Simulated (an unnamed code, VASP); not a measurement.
**Two plane-wave programs on ScGaS**

INCAR

```
SYSTEM = ScGaS
ALGO = Fast
EDIFF = 1E-7
EDIFFG = -0.01
ENCUT = 600
GGA = PE
IBRION = 2
ISIF = 3
ISMEAR = 0
LASPH = .True.
LCHARG = .False.
LREAL = .False.
LWAVE = .False.
NELM = 100
NSW = 100
PREC = Accurate
SIGMA = 0.1
```

The input KPOINTS:

```
k-points
0
Gamma
  12 12 14
  0 0 0
```

File POSCAR:

```
ScGaS
1.0
    4.4556948400      0.0000000000      0.0000000000
   -2.2278474200      3.8587449200      0.0000000000
    0.0000000000      0.0000000000      3.5732266400
Sc Ga S
1 1 1
Direct
    0.0000000000      0.0000000000      0.5000000000
    0.3333333300      0.6666666700      0.5000000000
    0.6666666700      0.3333333300      0.0000000000
```

Input for the unnamed code:

```yaml
crystal:
  lattice:
    - [4.45569484, 0.0, 0.0]
    - [-2.22784742, 3.85874492, 0.0]
    - [0.0, 0.0, 3.57322664]
  atoms:
    - { symbol: Sc, position: [0.0, 0.0, 0.5] }
    - { symbol: Ga, position: [0.33333333, 0.66666667, 0.5] }
    - { symbol: S, position: [0.66666667, 0.33333333, 0.0] }
basis:
  ecutwfc: 420
kpoints:
  mp_grid: { grid: [12, 12, 14] }
hamiltonian:
  xc: pbe
scf:
  occupations: { method: gaussian, width: 0.1 }
output:
  forces: true
  stress: true
  eigenvalues: true
relax:
  adjacent_minimum: "off"
  f_tol: 0.01
  max_steps: 80
  cell: { stress_tol: 0.05 }
```

Change from the starting cell: species swapped into the HoAlGa type (P-6m2, No. 187).

Alike in both runs: task relaxation of cell and atoms; functional PBE; k mesh 12 × 12 × 14; occupations gaussian, width 0.1 eV; no spin polarisation.

|  | VASP | unnamed code |
| --- | --- | --- |
| version | VASP 6.6.1 | unnamed code |
| potentials or method | VASP PAW PBE potentials, release 64 (Sc_sv, Ga_d, S) | scalar-relativistic, plane waves, PAW |
| plane-wave cutoff (eV) | 600 | 420 |
| valence electrons in the cell | 30 | 30 |

|  | VASP | unnamed code | unnamed code less VASP |
| --- | --- | --- | --- |
| gap on the k mesh at the Fermi level, each at its own relaxed structure (eV) | none | none | - |
| relaxed volume (Å³/atom) | 19.98 | 19.94 | -0.040 |
| relaxed length of the cell vector where the two differ most in proportion (Å) | 4.574 | 4.570 | -0.0042 |

A gap of «none» marks a metal or a gap that the smearing closes.

Time and hardware:

|  | unnamed code | VASP |
| --- | --- | --- |
| wall time | 249 s | not given |
| run on | 1 thread | 1 core |
| processor | Intel Xeon at 2.5 GHz (Skylake/Cascade Lake) | virtual AMD Turin |
| launch command | `dft run input.yaml --threads 1 --pin off --max-ram 2560MiB --backend cpu --events-out ev --progress --plain --runs-dir out` | `mpirun -np 1 vasp_std > vasp.out` |

Each time is that of a single run on a host shared with other jobs, which can slow it. The unnamed code's time covers its whole relaxation, of 6 steps. The unnamed code was a development build.
